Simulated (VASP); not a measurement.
Here is a VASP 6.6.1 calculation.

INCAR

```
SYSTEM = TiSnS4
  PREC = Accurate
  ENCUT = 500
  EDIFF = 1E-7
  ISMEAR = 0
  SIGMA = 0.15
  LREAL = .FALSE.
  LASPH = .TRUE.
  NELM = 200
  ALGO = Normal
  ISIF = 3
  LWAVE = .FALSE.
  LCHARG = .FALSE.
  ISPIN = 2
  MAGMOM = 1 0 0 0 0 0
  LORBIT = 11
  LMAXMIX = 4
  GGA = PE
  IBRION = 2
  NSW = 36
  EDIFFG = -0.08
  GGA_COMPAT = .FALSE.
  NELMIN = 4
```

KPOINTS

```
regular mesh
0
G
  4 4 2
  0 0 0
```

The input POSCAR:

```
TiSnS4
1.0
    3.9888277600      0.0000000000      0.0000000000
   -1.9944138800      3.4544261700      0.0000000000
    0.0000000000      0.0000000000      8.4972057000
Ti Sn S
1 1 4
Direct
    0.0000000000      0.0000000000      0.0000000000
    0.0000000000      0.0000000000      0.5000000000
    0.3333333300      0.6666666700      0.7431401600
    0.3333333300      0.6666666700      0.2568598400
    0.6666666700      0.3333333300      0.7431401600
    0.6666666700      0.3333333300      0.2568598400
```

Potentials or basis: VASP PAW PBE potentials, release 64 (Ti_sv, Sn_d, S).

Launch:

```bash
$ cat potpaw_PBE.64/Ti_sv/POTCAR potpaw_PBE.64/Sn_d/POTCAR potpaw_PBE.64/S/POTCAR > POTCAR
$ mpirun -np 1 vasp_std > vasp.out
```

(1) Estimate the space group after relaxing (to 0.1 Å).

(2) Estimate the relaxed volume.

(3) What does it give for the net moment?

## Answers

(1) P6/mmm (No. 191).

(2) 18.37 Å³/atom.

(3) 0.00 μB per cell.

Caveat: the k points lie up to 0.47 Å⁻¹ apart in the final cell, too coarse for converged energies and pressures of a metal; a cell axis changed by over 15 % at a fixed basis, so the end point is rough.

The PBE cell relaxation behind this (6 atoms in its input) took 16 min of wall time on one MPI rank of virtual AMD Turin. The host was shared with other jobs.
